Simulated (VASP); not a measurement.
SiNi, 4 atoms in the cell. It takes space group Pmmn (No. 59, orthorhombic). The conventional cell has a = 2.999 Å, b = 3.264 Å, c = 4.696 Å, α = 90.00°, β = 90.00°, γ = 90.00°. Within 3.1 Å of Si (site symmetry mm2) lie 6 Ni at 2.34 to 2.38 Å and 6 Si at 2.66 to 3.00 Å. Ni (site symmetry mm2) has 6 Si at 2.34 to 2.38 Å and 6 Ni at 2.66 to 3.00 Å within 3.1 Å. 

- Program: VASP 6.6.1
- Task: single point
- Functional: PBE
- Potentials or basis: VASP PAW PBE potentials, release 64 (Si, Ni)
- Cutoff: 520 eV
- k mesh: 14 × 12 × 10
- Occupations: fermi-dirac, width 0.15 eV
- Spin: no spin polarisation
- Dipole correction: no
- Further INCAR settings: ALGO = Normal; EDIFF = 1e-06; NBANDS = 22

Potentials or basis: VASP PAW PBE potentials, release 64 (Si, Ni).

Command:

```console
$ cat potpaw_PBE.64/Si/POTCAR potpaw_PBE.64/Ni/POTCAR > POTCAR
$ mpirun -np 1 vasp_std > vasp.out
```

Hardware: 1 thread of Intel(R) Xeon(R) 6975P-C (Granite Rapids), with other jobs on the host.

**Question.** Estimate the wall time of this run.

**Answer.** Run time: 96 s on 1 thread of Intel(R) Xeon(R) 6975P-C (Granite Rapids) (shared host), peak memory 0.38 GiB. Counts: scf iterations 14, k points 336.
